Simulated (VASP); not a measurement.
# Pb (Im-3m) in VASP: notebook

Runs on Pb. Level: PBEsol. Tasks: relaxation of cell and atoms.

Program: VASP 6.6.1. These are calculated values, not measurements. Logs are shortened: lines on timing, memory, paths and dates and some standing lists are left out, and cuts for length are marked.

## Step 1: The cell of the first run

The structure is cubic, space group Im-3m (No. 229). Conventional cell: a = 3.959 Å, b = 3.959 Å, c = 3.959 Å, α = 90.00°, β = 90.00°, γ = 90.00°. Pb (site symmetry m-3m) has 14 Pb at 3.43 to 3.96 Å within 4.5 Å.

This isn't the form of Pb at room conditions, which is fcc.

## Step 2: Relaxation of cell and atoms, PBEsol

Contents of INCAR:

```
SYSTEM = Pb
PREC = Accurate ; ENCUT = 600
EDIFF = 1E-6 ; ISMEAR = 1
SIGMA = 0.05 ; LREAL = .FALSE.
LASPH = .TRUE. ; NELM = 100
ALGO = Normal ; ISIF = 3
LWAVE = .FALSE. ; LCHARG = .FALSE.
GGA = PS ; IBRION = 2
NSW = 80 ; EDIFFG = -0.02
```

Contents of KPOINTS:

```
Automatic mesh
0
G
  15 15 15
  0 0 0
```

Contents of POSCAR:

```
Pb
1.0
   -1.9796600000      1.9796600000      1.9796600000
    1.9796600000     -1.9796600000      1.9796600000
    1.9796600000      1.9796600000     -1.9796600000
Pb
1
Direct
    0.0000000000      0.0000000000      0.0000000000
```

Potentials or basis: VASP PAW PBE potentials, release 64 (Pb_d).

Command:

```bash
$ cat potpaw_PBE.64/Pb_d/POTCAR > POTCAR
$ mpirun -np 1 vasp_std > vasp.out
```

OUTCAR:

```text
SYSTEM = Pb
   PREC = Accurate
   ENCUT = 600
   EDIFF = 1E-6
   ISMEAR = 1
   LREAL = .FALSE.
   LASPH = .TRUE.
   NELM = 100
   ISIF = 3
   GGA = PS
   IBRION = 2
   NSW = 80
   EDIFFG = -0.02

 ion  position               nearest neighbor table
   1  0.000  0.000  0.000-

  LATTYP: Found a body centered cubic cell.
 ALAT       =     3.9593200000

  Lattice vectors:

 A1 = (  -1.9796600000,   1.9796600000,   1.9796600000)
 A2 = (   1.9796600000,  -1.9796600000,   1.9796600000)
 A3 = (   1.9796600000,   1.9796600000,  -1.9796600000)

Analysis of symmetry for initial positions (statically):
=====================================================================
 Subroutine PRICEL returns:
 Original cell was already a primitive cell.

 Routine SETGRP: Setting up the symmetry group for a
 body centered cubic supercell.

 Subroutine GETGRP returns: Found 48 space group operations
 (whereof 48 operations were pure point group operations)
 out of a pool of 48 trial point group operations.

The static configuration has the point symmetry O_h .

Analysis of symmetry for dynamics (positions and initial velocities):
=====================================================================
 Subroutine PRICEL returns:
 Original cell was already a primitive cell.

 Routine SETGRP: Setting up the symmetry group for a
 body centered cubic supercell.

 Subroutine GETGRP returns: Found 48 space group operations
 (whereof 48 operations were pure point group operations)
 out of a pool of 48 trial point group operations.

The dynamic configuration has the point symmetry O_h .

 Subroutine INISYM returns: Found 48 space group operations
 (whereof 48 operations are pure point group operations),
 and found     1 'primitive' translations

----------------------------------------------------------------------------------------

                                     Primitive cell

  volume of cell :      31.0336

  direct lattice vectors                    reciprocal lattice vectors
    -1.979660000  1.979660000  1.979660000     0.000000000  0.252568623  0.252568623
     1.979660000 -1.979660000  1.979660000     0.252568623  0.000000000  0.252568623
     1.979660000  1.979660000 -1.979660000     0.252568623  0.252568623  0.000000000

[... 97 lines left out ...]
   EFERMI_NEDOS =   21; number of points for ismear=-14 and -15
   IALGO  =     38    algorithm
   IMIX   =      4    mixing-type and parameters
     AMIX     =   0.40;   BMIX     =  1.00
     AMIX_MAG =   1.60;   BMIX_MAG =  1.00
  volume/ion in A,a.u.               =      31.03       209.42
  Fermi-wavevector in a.u.,A,eV,Ry     =   1.255568  2.372679 21.448918  1.576451
  Thomas-Fermi vector in A             =   2.389318
   LORBIT       =      0    0 simple, 1 ext, 2 COOP (PROOUT), +10 PAW based schemes
   GGA     = PS    functional components
   LHFCALC =     F    Hartree Fock is set to
   AEXX    =    0.0000 exact exchange contribution
   IVDW    =     0    specifies the selected vdW correction
   LEPSILON=     F    determine dielectric tensor
   LRPA    =     F    only Hartree local field effects (RPA)
 conjugate gradient relaxation of ions
 non-spin polarized calculation
 Methfessel and Paxton  Order N= 1 SIGMA  =   0.05
  energy-cutoff  :      600.00
  volume of cell :       31.03
 maximum number of plane-waves:      1055
   NGX = 13   NGY = 13   NGZ = 13

--------------------------------------- Ionic step        1  -------------------------------------------

 number of electron      14.0000002 magnetization

 Free energy of the ion-electron system (eV)
  ---------------------------------------------------
  ext. energy  EPLUGINS =         0.00000000
  ---------------------------------------------------
  free energy    TOTEN  =        -3.95033871 eV

  energy without entropy =       -3.95040779  energy(sigma->0) =       -3.95036174

------------------------ aborting loop because EDIFF is reached ----------------------------------------

  FORCE on cell =-STRESS in cart. coord.  units (eV):
  Direction    XX          YY          ZZ          XY          YZ          ZX
  --------------------------------------------------------------------------------------
  -------------------------------------------------------------------------------------
  Total       -0.2878027     -0.2878027     -0.2878027     -0.0000000      0.0000000      0.0000000
  in kB      -14.8584541    -14.8584541    -14.8584541     -0.0000000      0.0000000      0.0000000
  external PRESSURE =     -14.8584541 kB  Pullay stress =       0.0000000 kB
[... 57 lines left out ...]
--------------------------------------- Ionic step        3  -------------------------------------------

 number of electron      14.0000003 magnetization

 Free energy of the ion-electron system (eV)
  ---------------------------------------------------
  ext. energy  EPLUGINS =         0.00000000
  ---------------------------------------------------
  free energy    TOTEN  =        -3.95553312 eV

  energy without entropy =       -3.95527141  energy(sigma->0) =       -3.95544588

 E-fermi :   7.1914     XC(G=0): -10.4060

 val. band max:        7.1908601950   @ k =  -0.3333   0.4667   0.2000
 cond. band min:       7.2019876759   @ k =  -0.2667   0.3333   0.1333
 fundamental gap:      0.0111274809
 Fermi energy:         7.1914184532

 k-point     1 :       0.0000    0.0000    0.0000
  band No.  band energies     occupation
      1      -9.8118      2.00000
      2      -9.8118      2.00000
      3      -9.8118      2.00000
      4      -9.5602      2.00000
      5      -9.5602      2.00000
      6      -4.6144      2.00000
      7      15.0004      0.00000
      8      15.0004      0.00000
      9      15.0004      0.00000
     10      18.3729      0.00000
     11      18.3729      0.00000
[... 309 lines left out ...]
 k-point    24 :       0.4000    0.2000    0.0000
  band No.  band energies     occupation
      1      -9.8614      2.00000
      2      -9.7437      2.00000
      3      -9.5996      2.00000
      4      -9.5745      2.00000
      5      -9.4688      2.00000
      6      -0.3053      2.00000
      7       3.8646      2.00000
      8       7.4788     -0.00000
      9      11.5269      0.00000
     10      16.7608      0.00000
     11      19.8092      0.00000

 [... further k-points ...]

------------------------ aborting loop because EDIFF is reached ----------------------------------------

  FORCE on cell =-STRESS in cart. coord.  units (eV):
  Direction    XX          YY          ZZ          XY          YZ          ZX
  --------------------------------------------------------------------------------------
  -------------------------------------------------------------------------------------
  Total        0.0010249      0.0010249      0.0010249      0.0000000      0.0000000      0.0000000
  in kB        0.0548508      0.0548508      0.0548508      0.0000000      0.0000000      0.0000000
  external PRESSURE =       0.0548508 kB  Pullay stress =       0.0000000 kB
[... 16 lines left out ...]
  FREE ENERGIE OF THE ION-ELECTRON SYSTEM (eV)
  ---------------------------------------------------
  free  energy   TOTEN  =        -3.9555331191 eV

  energy  without entropy=       -3.9552714069  energy(sigma->0) =       -3.95544588

 reached required accuracy - stopping structural energy minimisation
```

OSZICAR:

```text
N       E                     dE             d eps       ncg     rms          rms(c)
DAV:   1     0.107796769636E+03    0.10780E+03   -0.80118E+03  2652   0.163E+03
DAV:   2     0.866504786678E+00   -0.10693E+03   -0.10502E+03  2682   0.341E+02
DAV:   3    -0.385416825171E+01   -0.47207E+01   -0.46920E+01  3105   0.826E+01
DAV:   4    -0.396283423957E+01   -0.10867E+00   -0.10860E+00  3261   0.138E+01
[... 19 lines left out ...]
DAV:   2    -0.395628130322E+01    0.52833E-02   -0.10358E-02  3036   0.228E+00    0.142E-01
DAV:   3    -0.395553730016E+01    0.74400E-03   -0.29893E-03  3520   0.117E+00    0.115E-02
DAV:   4    -0.395553436152E+01    0.29386E-05   -0.34077E-05  2790   0.696E-02    0.659E-03
DAV:   5    -0.395553339197E+01    0.96955E-06   -0.19621E-05  2810   0.407E-02    0.356E-03
DAV:   6    -0.395553311913E+01    0.27283E-06   -0.11660E-06  2065   0.223E-02
   3 F= -.39555331E+01 E0= -.39554459E+01  d E =-.519441E-02
```

Run time: 37 s. Hardware: 1 thread of Intel Xeon 6975P-C (Granite Rapids), shared host; peak memory 0.19 GiB.

Results:

```yaml
Free_energy: -3.9555 eV
Relaxed_volume: 29.94 Å³/atom
Relaxed_cell: a = 3.388 Å, b = 3.388 Å, c = 3.388 Å, α = 109.47°, β = 109.47°, γ = 109.47°
Space_group_after_relaxing_to_0.1_Å: Im-3m (No. 229)
Energy_gained_by_relaxing: 5.2 meV/atom
Ionic_steps: 3
Pressure_after_relaxing: 0.0 GPa
Band_gap_on_the_k_mesh: zero (bands 7 and 8 overlap by 9.86 eV)
```

Step by step:
```csv
step,energy change (eV),largest force (eV/Å),pressure (GPa),volume (Å³)
1,0.0000,0.0000,-1.49,31.03
2,-0.0051,0.0000,0.26,29.76
3,-0.0052,0.0000,0.01,29.94
```

Final structure:
```xyz
1
Lattice="-1.9560 1.9560 1.9560 1.9560 -1.9560 1.9560 1.9560 1.9560 -1.9560" Properties=species:S:1:pos:R:3 pbc="T T T"
Pb    0.0000    0.0000    0.0000
```

Caveat: the PAW data sets were made with another functional, which shifts forces and pressure a little; spin-orbit coupling is left out, which moves the levels of the heavy elements.

## Step 3: Relaxation of cell and atoms, PBEsol, target pressure 20 GPa, at which the enthalpy is minimised

Contents of INCAR:

```
SYSTEM = Pb
  ALGO = Normal
  EDIFF = 1E-6
  EDIFFG = -0.02
  ENCUT = 600
  GGA = PS
  IBRION = 2
  ISIF = 3
  ISMEAR = 1
  LASPH = .True.
  LCHARG = .False.
  LREAL = .False.
  LWAVE = .False.
  NELM = 60
  NSW = 80
  PREC = Accurate
  PSTRESS = 200.0
  SIGMA = 0.05
```

Contents of KPOINTS:

```
k-points
0
Gamma
  15 15 15
  0 0 0
```

POSCAR is that of step 2.

Potentials or basis: VASP PAW PBE potentials, release 64 (Pb_d).

Command:

```bash
$ cat potpaw_PBE.64/Pb_d/POTCAR > POTCAR
$ mpirun -np 1 vasp_std > vasp.out
```

Run time: 68 s. Hardware: 1 thread of Intel Xeon 6975P-C (Granite Rapids), shared host; peak memory 0.2 GiB.

It converged, with:

| Quantity | Value |
| --- | --- |
| Free energy | -3.6408 eV |
| Relaxed volume | 23.54 Å³/atom |
| Relaxed cell | a = 3.127 Å, b = 3.127 Å, c = 3.127 Å, α = 109.47°, β = 109.47°, γ = 109.47° |
| Space group after relaxing (to 0.1 Å) | Im-3m (No. 229) |
| Energy change on relaxing (the run minimises the enthalpy) | +309.5 meV/atom |
| Ionic steps | 5 |
| Pressure after relaxing | 20.0 GPa |
| Band gap on the k mesh | zero (bands 7 and 8 overlap by 13.02 eV) |

Step by step:
```tsv
step	energy change (eV)	largest force (eV/Å)	pressure (GPa)	volume (Å³)
1	0.0000	0.0000	-1.49	31.03
2	3.3346	0.0000	143.09	15.84
3	0.2362	0.0000	16.52	24.19
4	0.2792	0.0000	18.59	23.80
5	0.3095	0.0000	20.02	23.54
```

Final structure:
```yaml
crystal:
  lattice:
    - [-1.80553, 1.80553, 1.80553]
    - [1.80553, -1.80553, 1.80553]
    - [1.80553, 1.80553, -1.80553]
  atoms:
    - { symbol: Pb, position: [0.00000, 0.00000, 0.00000] }
```

Levels at points of the mesh, in eV from the Fermi level:
```
           k point  band 3  band 4  band 5  band 6  band 7  band 8  band 9  band 10  band 11
(0.00, 0.00, 0.00)  -17.42  -16.94  -16.94  -13.80   10.21   10.21   10.21    11.35    11.35
```

Caveat: the cell is relaxed towards a set pressure, so the run minimises the enthalpy, not the energy; the volume moved by over 15 % at a fixed basis, so the end points are rough; the PAW data sets were made with another functional, which shifts forces and pressure a little; spin-orbit coupling is left out, which moves the levels of the heavy elements.

## Step 4: Relaxation of cell and atoms, PBEsol, target pressure 40 GPa, at which the enthalpy is minimised

Contents of INCAR:

```
  PREC = Accurate
  ENCUT = 600
  EDIFF = 1E-7
  ISMEAR = 1
  SIGMA = 0.05
  LREAL = F
  LASPH = T
  NELM = 80
  ALGO = Normal
  ISIF = 3
  LWAVE = F
  LCHARG = F
  GGA = PS
  IBRION = 2
  NSW = 80
  EDIFFG = -0.02
  PSTRESS = 400.0
```

Contents of KPOINTS:

```
Automatic mesh
0
Gamma
  15 15 15
```

POSCAR is that of step 3.

Command:

```bash
$ cat potpaw_PBE.64/Pb_d/POTCAR > POTCAR
$ mpirun -np 1 vasp_std > vasp.out
```

It took 1.8 min on 1 thread of Intel Xeon 6975P-C (Granite Rapids), shared host; peak memory 0.23 GiB.

It converged, with:

- Free energy: -3.1706 eV
- Relaxed volume: 20.94 Å³/atom
- Relaxed cell: a = 3.007 Å, b = 3.007 Å, c = 3.007 Å, α = 109.47°, β = 109.47°, γ = 109.47°
- Space group after relaxing (to 0.1 Å): Im-3m (No. 229)
- Energy change on relaxing (the run minimises the enthalpy): +779.7 meV/atom
- Ionic steps: 7
- Pressure after relaxing: 39.9 GPa
- Band gap on the k mesh: zero (bands 7 and 8 overlap by 14.52 eV)

The path:
```tsv
step	energy change (eV)	largest force (eV/Å)	pressure (GPa)	volume (Å³)
1	0.0000	0.0000	-1.48	31.03
2	40.9800	0.0000	2197.60	7.13
3	0.0083	0.0000	2.94	28.33
4	0.0731	0.0000	7.98	26.37
5	1.1708	0.0000	55.23	19.61
6	0.7049	0.0000	36.77	21.25
7	0.7797	0.0000	39.88	20.94
```

Final structure:
```
Pb
1.0
    -1.73630    1.73630    1.73630
     1.73630   -1.73630    1.73630
     1.73630    1.73630   -1.73630
Pb
1
Direct
  0.00000 0.00000 0.00000
```

Levels at points of the mesh, in eV from the Fermi level:
| k point | band 5 | band 6 | band 7 | band 8 | band 9 | band 10 |
| --- | --- | --- | --- | --- | --- | --- |
| (0.00, 0.00, 0.00) | -17.20 | -15.08 | 11.23 | 11.23 | 11.50 | 11.50 |

Caveat: the cell is relaxed towards a set pressure, so the run minimises the enthalpy, not the energy; the volume moved by over 15 % at a fixed basis, so the end points are rough; the PAW data sets were made with another functional, which shifts forces and pressure a little; spin-orbit coupling is left out, which moves the levels of the heavy elements.

## Step 5: The runs side by side

| cell | gap on the mesh (eV) | pressure (GPa) |
| --- | --- | --- |
| relaxed | none | 0.0 |
| relaxed to 20 GPa | none | 20.0 |
| relaxed to 40 GPa | none | 39.9 |

Alike in all rows: task relaxation of cell and atoms; level PBEsol; potentials or basis VASP PAW PBE potentials, release 64 (Pb_d); no spin polarisation; k mesh 15 × 15 × 15; cutoff (eV) 600; smearing methfessel-paxton 0.05 eV.

Caveats: the PAW data sets were made with another functional, which shifts forces and pressure a little; spin-orbit coupling is left out, which moves the levels of the heavy elements; the cell is relaxed towards a set pressure, so the run minimises the enthalpy, not the energy (at least some runs); the volume moved by over 15 % at a fixed basis, so the end points are rough (at least some runs).

Total energies depend on the potentials used, so only differences within one code and one set of settings carry meaning.

The gap in the log of VASP goes by the Fermi energy; the results here count the filled bands.